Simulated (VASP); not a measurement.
# MnS (F-43m) in VASP: a series of runs

MnS is run at these levels: PBEsol; tasks: single point.

Everything below comes from runs of VASP 6.6.1. Logs are shortened: lines on timing, memory, paths and dates and some standing lists are left out, and cuts for length are marked.

### 1 The cell of the first run

It takes space group F-43m (No. 216, cubic). The conventional cell has a = 5.464 Å, b = 5.464 Å, c = 5.464 Å, α = 90.00°, β = 90.00°, γ = 90.00°. Mn (site symmetry -43m) has 4 S at 2.37 Å within 3.1 Å. Within 3.1 Å of S (site symmetry -43m) lie 4 Mn at 2.37 Å.

### 2 Single point, PBEsol (20.40 Å³/atom)

The input, INCAR:

```
SYSTEM = MnS
  PREC = Accurate
  ENCUT = 520
  EDIFF = 1E-6
  ISMEAR = 0
  SIGMA = 0.15
  LREAL = .FALSE.
  LASPH = .TRUE.
  NELM = 80
  ALGO = Normal
  ISIF = 2
  LWAVE = .FALSE.
  LCHARG = .TRUE.
  GGA = PS
  LELF = .TRUE.
  LVHAR = .TRUE.
  NBANDS = 16
```

The input, KPOINTS:

```
regular mesh
0
G
  16 16 16
  0 0 0
```

The input, POSCAR:

```
MnS
1.0
    0.0000000000      2.7322137930      2.7322137930
    2.7322137930      0.0000000000      2.7322137930
    2.7322137930      2.7322137930      0.0000000000
Mn S
1 1
Direct
    0.0000000000      0.0000000000      0.0000000000
    0.7500000000      0.7500000000      0.7500000000
```

Potentials or basis: VASP PAW PBE potentials, release 64 (Mn_pv, S).

Run with:

```
> cat potpaw_PBE.64/Mn_pv/POTCAR potpaw_PBE.64/S/POTCAR > POTCAR
> mpirun -np 1 vasp_std > vasp.out
```

OUTCAR:

```text
SYSTEM = MnS
   PREC = Accurate
   ENCUT = 520
   EDIFF = 1E-6
   ISMEAR = 0
   LREAL = .FALSE.
   LASPH = .TRUE.
   NELM = 80
   ISIF = 2
   GGA = PS

 ion  position               nearest neighbor table
   1  0.000  0.000  0.000-   2 2.37   2 2.37   2 2.37   2 2.37
   2  0.750  0.750  0.750-   1 2.37   1 2.37   1 2.37   1 2.37

  LATTYP: Found a face centered cubic cell.
 ALAT       =     5.4644275860

  Lattice vectors:

 A1 = (   0.0000000000,   2.7322137930,   2.7322137930)
 A2 = (   2.7322137930,   0.0000000000,   2.7322137930)
 A3 = (   2.7322137930,   2.7322137930,   0.0000000000)

Analysis of symmetry for initial positions (statically):
=====================================================================
 Subroutine PRICEL returns:
 Original cell was already a primitive cell.

 Routine SETGRP: Setting up the symmetry group for a
 face centered cubic supercell.

 Subroutine GETGRP returns: Found 24 space group operations
 (whereof 24 operations were pure point group operations)
 out of a pool of 48 trial point group operations.

The static configuration has the point symmetry T_d .

Analysis of symmetry for dynamics (positions and initial velocities):
=====================================================================
 Subroutine PRICEL returns:
 Original cell was already a primitive cell.

 Routine SETGRP: Setting up the symmetry group for a
 face centered cubic supercell.

 Subroutine GETGRP returns: Found 24 space group operations
 (whereof 24 operations were pure point group operations)
 out of a pool of 48 trial point group operations.

The dynamic configuration has the point symmetry T_d .

 Subroutine INISYM returns: Found 24 space group operations
 (whereof 24 operations are pure point group operations),
 and found     1 'primitive' translations

----------------------------------------------------------------------------------------

                                     Primitive cell

  volume of cell :      40.7919

  direct lattice vectors                    reciprocal lattice vectors
     0.000000000  2.732213793  2.732213793    -0.183001785  0.183001785  0.183001785
     2.732213793  0.000000000  2.732213793     0.183001785 -0.183001785  0.183001785
     2.732213793  2.732213793  0.000000000     0.183001785  0.183001785 -0.183001785

  length of vectors
     3.863933801  3.863933801  3.863933801     0.316968389  0.316968389  0.316968389

  position of ions in fractional coordinates (direct lattice)
     0.000000000  0.000000000  0.000000000
     0.750000000  0.750000000  0.750000000

  ion indices of the primitive-cell ions
   primitive index   ion index
                 1           1
                 2           2

----------------------------------------------------------------------------------------

 KPOINTS: regular mesh

Automatic generation of k-mesh.
 Grid dimensions read from file:
 generate k-points for:   16   16   16

 Generating k-lattice:

  Cartesian coordinates                     Fractional coordinates (reciprocal lattice)
    -0.011437612  0.011437612  0.011437612     0.062500000  0.000000000  0.000000000
     0.011437612 -0.011437612  0.011437612     0.000000000  0.062500000  0.000000000
     0.011437612  0.011437612 -0.011437612     0.000000000  0.000000000  0.062500000

  Length of vectors
     0.019810524  0.019810524  0.019810524

  Shift w.r.t. Gamma in fractional coordinates (k-lattice)
     0.000000000  0.000000000  0.000000000

 Subroutine IBZKPT returns following result:
 ===========================================

 Found    145 irreducible k-points:

 Following reciprocal coordinates:
            Coordinates               Weight
  0.000000  0.000000  0.000000      1.000000
  0.062500  0.000000  0.000000      8.000000
  0.125000  0.000000  0.000000      8.000000
  0.187500  0.000000  0.000000      8.000000
  0.250000  0.000000  0.000000      8.000000
  0.312500  0.000000  0.000000      8.000000
[... 16 lines left out ...]
 -0.125000  0.062500  0.000000     24.000000
 -0.062500  0.062500  0.000000     12.000000
[... 42 lines left out ...]
  free energy    TOTEN  =       -13.70142842 eV

  energy without entropy =      -13.66014298  energy(sigma->0) =      -13.68078570

 E-fermi :   4.2860     XC(G=0):  -9.9717

 val. band max:        4.2848090085   @ k =  -0.4375   0.3750   0.1875
 cond. band min:       4.2905863098   @ k =   0.5000   0.3750   0.1250
 fundamental gap:      0.0057773013
 Fermi energy:         4.2859854194

 k-point     1 :       0.0000    0.0000    0.0000
  band No.  band energies     occupation
      1     -43.2866      2.00000
      2     -43.2866      2.00000
      3     -43.2866      2.00000
      4      -9.5542      2.00000
      5       0.5766      2.00000
      6       0.5766      2.00000
[... 8 lines left out ...]
     15      11.3478      0.00000
     16      11.3478      0.00000

 k-point     2 :       0.0625    0.0000    0.0000
  band No.  band energies     occupation
      1     -43.2869      2.00000
      2     -43.2867      2.00000
      3     -43.2867      2.00000
      4      -9.5296      2.00000
      5       0.5012      2.00000
      6       0.5841      2.00000
[... 8 lines left out ...]
     15      11.4154      0.00000
     16      11.4154      0.00000

 k-point     3 :       0.1250    0.0000    0.0000
  band No.  band energies     occupation
      1     -43.2875      2.00000
      2     -43.2868      2.00000
      3     -43.2868      2.00000
      4      -9.4583      2.00000
      5       0.2965      2.00000
      6       0.6053      2.00000
[... 8 lines left out ...]
     15      11.5928      0.00000
     16      11.5928      0.00000

 k-point     4 :       0.1875    0.0000    0.0000
  band No.  band energies     occupation
      1     -43.2885      2.00000
      2     -43.2869      2.00000
      3     -43.2869      2.00000
      4      -9.3483      2.00000
      5       0.0113      2.00000
      6       0.6354      2.00000
[... 8 lines left out ...]
     15      11.8056      0.00000
     16      11.8056      0.00000
[... 324 lines left out ...]
 k-point    22 :      -0.1875    0.0625    0.0000
  band No.  band energies     occupation
      1     -43.2889      2.00000
      2     -43.2872      2.00000
      3     -43.2869      2.00000
      4      -9.2866      2.00000
      5      -0.1098      2.00000
      6       0.6151      2.00000
[... 8 lines left out ...]
     15      11.8632      0.00000
     16      11.8681      0.00000

 k-point    23 :      -0.1250    0.0625    0.0000
  band No.  band energies     occupation
      1     -43.2879      2.00000
      2     -43.2870      2.00000
      3     -43.2868      2.00000
      4      -9.4052      2.00000
      5       0.1713      2.00000
      6       0.5962      2.00000
[... 8 lines left out ...]
     15      11.6607      0.00000
     16      11.7547      0.00000

 k-point    24 :      -0.0625    0.0625    0.0000
  band No.  band energies     occupation
      1     -43.2872      2.00000
      2     -43.2868      2.00000
      3     -43.2867      2.00000
      4      -9.4894      2.00000
      5       0.3907      2.00000
      6       0.5850      2.00000
[... 8 lines left out ...]
     15      11.4839      0.00000
     16      11.5803      0.00000

 [... further k-points ...]
[... 5 lines left out ...]
  --------------------------------------------------------------------------------------
  -------------------------------------------------------------------------------------
  Total       -5.9030942     -5.9030942     -5.9030942      0.0000000      0.0000000      0.0000000
  in kB     -231.8548895   -231.8548895   -231.8548895      0.0000000      0.0000000      0.0000000
  external PRESSURE =    -231.8548895 kB  Pullay stress =       0.0000000 kB

 VOLUME and BASIS-vectors are now :
 -----------------------------------------------------------------------------
  energy-cutoff  :      520.00
  volume of cell :       40.79
      direct lattice vectors                 reciprocal lattice vectors
     0.000000000  2.732213793  2.732213793    -0.183001785  0.183001785  0.183001785
     2.732213793  0.000000000  2.732213793     0.183001785 -0.183001785  0.183001785
     2.732213793  2.732213793  0.000000000     0.183001785  0.183001785 -0.183001785

 POSITION                                       TOTAL-FORCE (eV/Angst)
 -----------------------------------------------------------------------------------
      0.00000      0.00000      0.00000        -0.000000     -0.000000     -0.000000
      4.09832      4.09832      4.09832         0.000000      0.000000      0.000000
 -----------------------------------------------------------------------------------
    total drift:                                0.000000      0.000000      0.000001

  FREE ENERGIE OF THE ION-ELECTRON SYSTEM (eV)
  ---------------------------------------------------
  free  energy   TOTEN  =       -13.7014284216 eV

  energy  without entropy=      -13.6601429771  energy(sigma->0) =      -13.68078570
```

It took 2.8 min on 1 thread of Intel Xeon 8259CL, shared host; peak memory 0.23 GiB.

Results:

```yaml
Free_energy: -13.7014 eV
Pressure: -23.2 GPa
Band_gap_on_the_k_mesh: zero (an odd number of electrons rules out a gap without spin polarisation)
```

Levels at points of the mesh, in eV from the Fermi level:
```tsv
k point	band 8	band 9	band 10	band 11	band 12	band 13
(0.00, 0.00, 0.00)	-0.43	-0.43	2.16	2.28	2.28	2.28
(0.50, 0.00, 0.00)	-0.30	-0.30	-0.25	1.21	1.21	4.25
(0.50, 0.50, 0.00)	-0.94	-0.17	-0.06	0.18	0.18	4.27
```

Caveat: the cell stands under tension; the PAW data sets were made with another functional, which shifts forces and pressure a little; an odd number of electrons without spin polarisation forces a metal; a magnetic or distorted state may lie lower; the run has no spin polarisation; semilocal functionals often make such compounds metallic where correlation or magnetic order opens a gap, which also shifts bond lengths.

### 3 Single point, PBEsol (22.10 Å³/atom)

This run uses another cell than the first one, of 22.10 Å³/atom.

The input, INCAR:

```
SYSTEM = MnS
ALGO = Normal ; EDIFF = 1E-6
ENCUT = 520 ; GGA = PS
ISIF = 2 ; ISMEAR = 0
LASPH = .TRUE. ; LCHARG = .FALSE.
LREAL = .FALSE. ; LWAVE = .FALSE.
NBANDS = 16 ; NELM = 80
PREC = Accurate ; SIGMA = 0.15
```

The input, KPOINTS:

```
k-points
0
G
  16 16 16
  0 0 0
```

The input, POSCAR:

```
MnS
1.0
    0.0000000000      2.8061091103      2.8061091103
    2.8061091103      0.0000000000      2.8061091103
    2.8061091103      2.8061091103      0.0000000000
Mn S
1 1
Direct
    0.0000000000      0.0000000000      0.0000000000
    0.7500000000      0.7500000000      0.7500000000
```

Potentials or basis: VASP PAW PBE potentials, release 64 (Mn_pv, S).

Run with:

```
> cat potpaw_PBE.64/Mn_pv/POTCAR potpaw_PBE.64/S/POTCAR > POTCAR
> mpirun -np 1 vasp_std > vasp.out
```

It took 2.6 min on 1 thread of Intel Xeon 8259CL, shared host; peak memory 0.24 GiB.

The run converged. Its results:

```
Free energy            : -13.1975 eV
Pressure               : -24.1 GPa
Band gap on the k mesh : zero (an odd number of electrons rules out a gap without spin polarisation)
```

Levels at points of the mesh, in eV from the Fermi level:
```
           k point  band 8  band 9  band 10  band 11  band 12  band 13
(0.00, 0.00, 0.00)   -0.37   -0.37     1.83     1.98     1.98     1.98
(0.50, 0.00, 0.00)   -0.27   -0.27    -0.24     1.06     1.06     3.96
(0.50, 0.50, 0.00)   -0.78   -0.16    -0.06     0.16     0.16     4.05
```

Caveat: the cell stands under tension; the PAW data sets were made with another functional, which shifts forces and pressure a little; an odd number of electrons without spin polarisation forces a metal; a magnetic or distorted state may lie lower; the run has no spin polarisation; semilocal functionals often make such compounds metallic where correlation or magnetic order opens a gap, which also shifts bond lengths.

### 4 Single point, PBEsol (23.80 Å³/atom)

This run uses another cell than the first one, of 23.80 Å³/atom.

The input, INCAR:

```
PREC = Accurate ; ENCUT = 520
EDIFF = 1E-6 ; ISMEAR = 0
SIGMA = 0.15 ; LREAL = False
LASPH = True ; NELM = 100
ALGO = Normal ; ISIF = 2
LWAVE = False ; LCHARG = False
GGA = PS ; NBANDS = 16
```

The input, KPOINTS:

```
regular mesh
0
Gamma
  16 16 16
```

The input, POSCAR:

```
MnS
1.0
    0.0000000000      2.8762628353      2.8762628353
    2.8762628353      0.0000000000      2.8762628353
    2.8762628353      2.8762628353      0.0000000000
Mn S
1 1
Direct
    0.0000000000      0.0000000000      0.0000000000
    0.7500000000      0.7500000000      0.7500000000
```

Run with:

```
> cat potpaw_PBE.64/Mn_pv/POTCAR potpaw_PBE.64/S/POTCAR > POTCAR
> mpirun -np 1 vasp_std > vasp.out
```

It took 2.6 min on 1 thread of Intel Xeon 8259CL, shared host; peak memory 0.25 GiB.

Results (log left out):

```yaml
Free_energy: -12.6868 eV
Pressure: -24.0 GPa
Band_gap_on_the_k_mesh: zero (an odd number of electrons rules out a gap without spin polarisation)
```

Levels at points of the mesh, in eV from the Fermi level:
```
           k point  band 8  band 9  band 10  band 11  band 12  band 13
(0.00, 0.00, 0.00)   -0.33   -0.33     1.56     1.74     1.74     1.74
(0.50, 0.00, 0.00)   -0.24   -0.24    -0.22     0.94     0.94     3.71
(0.50, 0.50, 0.00)   -0.66   -0.15    -0.07     0.14     0.14     3.88
```

Caveat: the cell stands under tension; the PAW data sets were made with another functional, which shifts forces and pressure a little; an odd number of electrons without spin polarisation forces a metal; a magnetic or distorted state may lie lower; the run has no spin polarisation; semilocal functionals often make such compounds metallic where correlation or magnetic order opens a gap, which also shifts bond lengths. Spin polarisation is off, so any magnetic state and its effect on volume and gap are missing.

### 5 Single point, PBEsol (25.49 Å³/atom)

This run uses another cell than the first one, of 25.49 Å³/atom.

The input, INCAR:

```
PREC     = Accurate       # precision mode
ENCUT    = 520            # plane-wave cutoff, eV
EDIFF    = 1E-7           # SCF threshold, eV
ISMEAR   = 0              # smearing method
SIGMA    = 0.15           # smearing width, eV
LREAL    = F              # projectors in reciprocal space
LASPH    = T              # aspherical terms in the spheres
NELM     = 80             # most SCF steps
ALGO     = Normal         # electronic algorithm
ISIF     = 2              # what is computed and relaxed
LWAVE    = F              # write WAVECAR
LCHARG   = T              # write CHGCAR
GGA      = PS             # functional
LELF     = T              # ELF
LVHAR    = T            
NBANDS   = 16             # bands
```

KPOINTS is that of step 4.

The input, POSCAR:

```
MnS
1.0
    0.0000000000      2.9431902679      2.9431902679
    2.9431902679      0.0000000000      2.9431902679
    2.9431902679      2.9431902679      0.0000000000
Mn S
1 1
Direct
    0.0000000000      0.0000000000      0.0000000000
    0.7500000000      0.7500000000      0.7500000000
```

Run with:

```
> cat potpaw_PBE.64/Mn_pv/POTCAR potpaw_PBE.64/S/POTCAR > POTCAR
> mpirun -np 1 vasp_std > vasp.out
```

It took 2.9 min on 1 thread of Intel Xeon 8259CL, shared host; peak memory 0.25 GiB.

It converged, with:

- Free energy: -12.1843 eV
- Pressure: -23.3 GPa
- Band gap on the k mesh: zero (an odd number of electrons rules out a gap without spin polarisation)

Levels at points of the mesh, in eV from the Fermi level:
```
           k point  band 8  band 9  band 10  band 11  band 12  band 13
(0.00, 0.00, 0.00)   -0.29   -0.29     1.34     1.54     1.54     1.54
(0.50, 0.00, 0.00)   -0.21   -0.21    -0.21     0.84     0.84     3.49
(0.50, 0.50, 0.00)   -0.57   -0.14    -0.07     0.13     0.13     3.76
```

Caveat: the cell stands under tension; the PAW data sets were made with another functional, which shifts forces and pressure a little; an odd number of electrons without spin polarisation forces a metal; a magnetic or distorted state may lie lower; the run has no spin polarisation; semilocal functionals often make such compounds metallic where correlation or magnetic order opens a gap, which also shifts bond lengths.

### 6 Single point, PBEsol, collinear spin, ferromagnetic start (15.30 Å³/atom)

This run uses another cell than the first one, of 15.30 Å³/atom.

The input, INCAR:

```
SYSTEM = MnS
PREC = Accurate
ENCUT = 520
EDIFF = 1E-6
ISMEAR = 0
SIGMA = 0.15
LREAL = .FALSE.
LASPH = .TRUE.
NELM = 150
ALGO = Normal
ISIF = 2
LWAVE = .FALSE.
LCHARG = .FALSE.
ISPIN = 2
MAGMOM = 0.875 0
LORBIT = 11
NUPDOWN = 0.875
LMAXMIX = 4
GGA = PS
NBANDS = 20
```

The input, KPOINTS:

```
regular mesh
0
G
  16 16 16
  0 0 0
```

The input, POSCAR:

```
MnS
1.0
    0.0000000000      2.4823828122      2.4823828122
    2.4823828122      0.0000000000      2.4823828122
    2.4823828122      2.4823828122      0.0000000000
Mn S
1 1
Direct
    0.0000000000      0.0000000000      0.0000000000
    0.7500000000      0.7500000000      0.7500000000
```

Potentials or basis: VASP PAW PBE potentials, release 64 (Mn_pv, S).

Run with:

```
> cat potpaw_PBE.64/Mn_pv/POTCAR potpaw_PBE.64/S/POTCAR > POTCAR
> mpirun -np 1 vasp_std > vasp.out
```

It took 4.6 min on 1 thread of Intel Xeon 8259CL, shared host; peak memory 0.27 GiB.

Results (log left out):

| Property | Result |
| --- | --- |
| Free energy | -14.7290 eV |
| Pressure | -2.3 GPa |
| Net moment | 0.87 μB per cell |
| Site moments | Mn +0.85; S -0.03 μB |
| Valence electrons inside the program's atomic spheres | Mn 12.01; S 3.72 |

Caveat: the PAW data sets were made with another functional, which shifts forces and pressure a little; the total moment is fixed, so each spin has its own Fermi level and the state may be an excited one; a cell with one magnetic atom can't hold antiferromagnetic order, which such compounds often take.

### 7 The runs side by side

```csv
spin,fixed moment (μB),cell,gap on the mesh (eV),pressure (GPa)
off,-,"a = 3.864 Å, angles 60.0°, 2 atoms",none,-23.2
off,-,"a = 3.968 Å, angles 60.0°, 2 atoms",none,-24.1
off,-,"a = 4.068 Å, angles 60.0°, 2 atoms",none,-24.0
off,-,"a = 4.162 Å, angles 60.0°, 2 atoms",none,-23.3
"collinear, ferromagnetic start",0.875,"a = 3.511 Å, angles 60.0°, 2 atoms",-,-2.3
```

Alike in all rows: task single point; level PBEsol; potentials or basis VASP PAW PBE potentials, release 64 (Mn_pv, S); k mesh 16 × 16 × 16; cutoff (eV) 520; smearing gaussian 0.15 eV.

Caveats: the PAW data sets were made with another functional, which shifts forces and pressure a little; the cell stands under tension (at least some runs); an odd number of electrons without spin polarisation forces a metal (at least some runs); a magnetic or distorted state may lie lower (at least some runs); semilocal functionals often make such compounds metallic where correlation or magnetic order opens a gap, which also shifts bond lengths (at least some runs); the total moment is fixed, so each spin has its own Fermi level and the state may be an excited one (at least some runs); a cell with one magnetic atom can't hold antiferromagnetic order, which such compounds often take (at least some runs).

Absolute energies hang on the potentials; compare differences alone.
